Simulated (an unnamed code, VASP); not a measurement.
## One calculation of MgSe, two programs

```
Mg Se
1.0
     0.00000    2.76614    2.76614
     2.76614    0.00000    2.76614
     2.76614    2.76614    0.00000
Mg Se
1 1
Direct
  0.50000 0.50000 0.50000
  0.00000 0.00000 0.00000
```

Change from the starting cell: species swapped into the LaBi type (Fm-3m, No. 225).

Alike in both runs: functional PBE; k mesh 4 × 4 × 4; occupations gaussian, width 0.15 eV; no spin polarisation.

The unnamed code relaxed the structure, and its values are those at the end. VASP's run is a single point on that final structure, the one shown.

```csv
,VASP,unnamed code
version,VASP 6.6.1,unnamed code
potentials or method,"VASP PAW PBE potentials, release 64 (Mg, Se), cutoff 600 eV","scalar-relativistic, plane waves, PAW"
valence electrons in the cell,8,26
```

The unnamed code gave:

| Property | Result |
| --- | --- |
| gap on the k mesh at the Fermi level (eV) | 1.72 |
| least direct gap on the mesh (eV) | 2.30 |
| pressure (GPa) | -0.4 |

Question: What did VASP give for the same quantities?

Answer: gap on the k mesh at the Fermi level (eV): 1.69; least direct gap on the mesh (eV): 2.29; pressure (GPa): -0.5.

VASP's potentials hold 8 valence electrons a cell and the unnamed code's 26, so a difference there can come from the potentials and not from the codes.

The k mesh is coarse, so the values compare programs but aren't converged.

Time and hardware:

|  | unnamed code | VASP |
| --- | --- | --- |
| wall time | 3.8 s | not given |
| run on | 1 thread | 1 core |
| processor | Intel Xeon at 2.3 GHz | Intel Xeon 6975P-C (Granite Rapids) |
| launch command | `dft run input.yaml --threads 1 --pin off --max-ram 2304MiB --backend cpu --events-out ev --progress --plain --runs-dir out` | `mpirun -np 1 vasp_std > vasp.out` |

Each time is that of a single run on a shared host, so it is rough. The unnamed code's time covers its whole relaxation, of 5 steps. The unnamed code was a development build.
